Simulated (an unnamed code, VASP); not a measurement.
One calculation of Ti, two programs

```xyz
1
Lattice="-1.6635 1.6635 1.5969 1.6635 -1.6635 1.5969 1.6635 1.6635 -1.5969" Properties=species:S:1:pos:R:3 pbc="T T T"
Ti    0.0000    0.0000    0.0000
```

Alike in both runs: task single point; functional r2SCAN; k mesh 22 × 22 × 22; occupations gaussian, width 0.15 eV; no spin polarisation.

|  | VASP | unnamed code |
| --- | --- | --- |
| version | VASP 6.6.1 | unnamed code |
| potentials or method | VASP PAW PBE potentials, release 64 (Ti_sv) | scalar-relativistic, plane waves, PAW |
| plane-wave cutoff (eV) | 520 | 500 |
| valence electrons in the cell | 12 | 12 |

|  | VASP | unnamed code | unnamed code less VASP |
| --- | --- | --- | --- |
| gap on the k mesh at the Fermi level (eV) | none | none | - |
| pressure (GPa) | -2.5 | -2.8 | -0.27 |
| traceless stress, the component that is largest in VASP (GPa) | -1.22 | -1.22 | +0.008 |

VASP's potentials were made for PBE, not for r2SCAN. A gap of «none» marks a metal or a gap that the smearing closes.

Time and hardware:

|  | VASP | unnamed code |
| --- | --- | --- |
| wall time | not given | 38 s |
| run on | 1 core | 1 thread |
| processor | Intel Xeon Platinum 8259CL (Skylake/Cascade Lake) | Intel Xeon at 2.5 GHz (Skylake/Cascade Lake) |
| launch command | `mpirun -np 1 vasp_std > vasp.out` | `dft run input.yaml --threads 1 --pin off --max-ram 2560MiB --backend cpu --events-out ev --progress --plain --runs-dir out` |

Each time is that of a single run on a host shared with other jobs, which can slow it. A time includes anything else that the run computed. The unnamed code was a development build. These times show the scale of the cost.
